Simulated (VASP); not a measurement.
Set up this calculation in VASP 6.6.1, as the native input.

- Task: single point
- Functional: PBE
- Potentials or basis: VASP PAW PBE potentials, release 64 (B, N)
- Cutoff: 520 eV
- k mesh: 2 × 2 × 2
- Occupations: gaussian, width 0.05 eV
- Spin: collinear spin
- Dipole correction: no
- Further INCAR settings: LREAL = Auto; ALGO = Normal; EDIFF = 1e-06; NBANDS = 128

The structure of B23N24 (a cell with a defect) lies in POSCAR:

```
B23N24
1.0
   -3.8309090000      2.2117770000     -4.2268550000
    3.8309090000     -2.2117770000     -4.2268550000
   -3.8309090000     -6.6353300000      4.2268550000
B N
23 24
Direct
    0.1693558653      0.8343841496      0.0003253176
    0.8328081082      0.0020464086      0.8340760983
    0.3357115615      0.4993622405      0.8343800816
    0.0007603852      0.6665334760      0.6665804590
    0.5014653140      0.1669169027      0.6685257748
    0.1659872942      0.3325806724      0.4997401092
    0.6665657860      0.8331711910      0.5008904624
    0.3344906026      0.0002775623      0.3340642804
    0.8332477542      0.4986967515      0.3321018903
    0.5016315474      0.6653338902      0.1662772029
   -0.0009566329      0.1682992695      0.1665722262
    0.5864803781      0.9164574004      0.0003228793
    0.0823205433      0.4154413470      0.0003174146
    0.7494254553      0.5814616089      0.8336345172
    0.2506577555      0.0847030380      0.8326387479
    0.9161890709      0.2495481995      0.6670037782
    0.4167132169      0.7491198947      0.6669873513
    0.0829358715      0.9156600168      0.4998654035
    0.5833919522      0.4161041628      0.5007868452
    0.2495028126      0.5828718707      0.3336399813
    0.7500213073      0.0824512903      0.3336584715
    0.4183338747      0.2523780658      0.1680075225
    0.9160684877      0.7481179188      0.1669988086
    0.8712801655      0.5375809719      0.0003214664
    0.3573117728      0.0232163811      0.0003254014
    0.0196366831      0.1874504127      0.8337947559
    0.5205160318      0.6857427782      0.8330521404
    0.1871136127      0.8523458453      0.6663109272
    0.6872188287      0.3532296308      0.6671800812
    0.3537308045      0.5197581849      0.5001271091
    0.8539224326      0.0199521534      0.5005107131
    0.5211096364      0.1863560679      0.3343322163
    0.0203482878      0.6863616880      0.3334602545
    0.6877683043      0.8530135668      0.1675894785
    0.1861522523      0.3539782943      0.1668549920
    0.7809158790      0.0821297251      0.0003228574
    0.2735415468      0.6045521946      0.0003234762
    0.9399753000      0.7707478824      0.8328014704
    0.4162133107      0.2645310931      0.8179324971
    0.1021441693      0.4367716107      0.6658346441
    0.6036605870      0.9369430626      0.6673384995
    0.2691772813      0.1027533700      0.4988871499
    0.7706149174      0.6041910631      0.5017590432
    0.4366234834      0.7712539481      0.3348112101
    0.9366250007      0.2699196904      0.3332983166
    0.5985672960      0.4469490079      0.1827299053
    0.1074712905      0.9382559294      0.1678350904
```

These files were run (other wordings do the same):

INCAR

```
SYSTEM = B23N24
PREC = Accurate
ENCUT = 520
EDIFF = 1E-6
ISMEAR = 0
SIGMA = 0.05
LREAL = Auto
LASPH = .TRUE.
NELM = 200
ALGO = Normal
ISIF = 2
LWAVE = .FALSE.
LCHARG = .FALSE.
ISPIN = 2
MAGMOM = 0 0 0 0.01 0 0 0 0.01 0 0 0 0 0 0 0 0 0 0 0 0 0 0 0 0.35 0.06 0.02 0.02 0.02 0.01 0 0 0.02 0.01 0.02 0.02 0.34 0.05 0.07 0.34 0.04 0.01 0.04 0.04 0.04 0.01 0.34 0.07
LORBIT = 11
GGA = PE
NBANDS = 128
GGA_COMPAT = .FALSE.
KPAR = 2
NCORE = 2
```

KPOINTS

```
Automatic mesh
0
G
  2 2 2
  0 0 0
```

Potentials or basis: VASP PAW PBE potentials, release 64 (B, N).

Command:

```console
$ cat potpaw_PBE.64/B/POTCAR potpaw_PBE.64/N/POTCAR > POTCAR
$ mpirun -np 4 vasp_std > vasp.out
```

Results of the run:

| Item | Value |
| --- | --- |
| Pressure | 2.3 GPa |
| Largest force | 0.018 eV/Å |
| Band gap on the k mesh | 0.43 eV |
| Net moment | 3.00 μB per cell |
| Site moments | B -0.00, -0.01, +0.01 (each value once); N +0.43, +0.07, +0.02, +0.01, +0.00, +0.42, +0.05, +0.08, +0.41 (each value once) μB |
| Valence electrons inside the program's atomic spheres | B 2.01, 2.04, 2.02, 2.05 (each value once); N 3.88, 3.94, 3.97, 3.95, 3.96 (each value once) |

Caveat: the k points lie up to 0.55 Å⁻¹ apart.

Run time: 8.1 min on 4 MPI ranks on Oxide Virtual Turin-like Processor (shared host), peak memory 0.43 GiB a rank.
